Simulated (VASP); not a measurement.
Set up this calculation in VASP 6.6.1, as the native input.

| Item | Value |
| --- | --- |
| Task | single point |
| Functional | PBE |
| Potentials or basis | VASP PAW PBE potentials, release 64 (Cd, S) |
| Cutoff | 500 eV |
| k mesh | 4 × 4 × 4 |
| Occupations | gaussian, width 0.1 eV |
| Spin | no spin polarisation |
| Dipole correction | no |
| Further INCAR settings | ALGO = Normal; EDIFF = 1e-06; NBANDS = 30 |

The structure of CdS5 lies in POSCAR:

```
CdS5
1.0
   -3.1633165064      3.1633165064      3.5230761677
    3.1633165064     -3.1633165064      3.5230761677
    3.1633165064      3.1633165064     -3.5230761677
Cd S
1 5
Direct
    0.0000000000      0.0000000000      0.0000000000
    0.8702490637      0.4019684115      0.2722174753
    0.5980315885      0.8702490637      0.4682806522
    0.1297509363      0.5980315885      0.7277825247
    0.4019684115      0.1297509363      0.5317193478
    0.5000000000      0.5000000000      0.0000000000
```

These files were run (other wordings do the same):

INCAR

```
SYSTEM = CdS5
  PREC = Accurate
  ENCUT = 500
  EDIFF = 1E-6
  ISMEAR = 0
  SIGMA = 0.1
  LREAL = .FALSE.
  LASPH = .TRUE.
  NELM = 120
  ALGO = Normal
  ISIF = 2
  LWAVE = .FALSE.
  LCHARG = .FALSE.
  GGA = PE
  NBANDS = 30
  GGA_COMPAT = .FALSE.
```

KPOINTS

```
Automatic mesh
0
G
  4 4 4
  0 0 0
```

Potentials or basis: VASP PAW PBE potentials, release 64 (Cd, S).

Run with:

```console
$ cat potpaw_PBE.64/Cd/POTCAR potpaw_PBE.64/S/POTCAR > POTCAR
$ mpirun -np 1 vasp_std > vasp.out
```

Results of the run:

```json
{
  "Pressure": "0.0 GPa",
  "Largest force": "0.119 eV/Å",
  "Band gap on the k mesh": "zero (bands 21 and 22 overlap by 0.74 eV)"
}
```

Caveat: semilocal functionals underestimate gaps, and a narrow one can read as zero.

Wall time 46 s on 1 thread of Intel Xeon 8481C (shared host), peak memory 0.26 GiB.
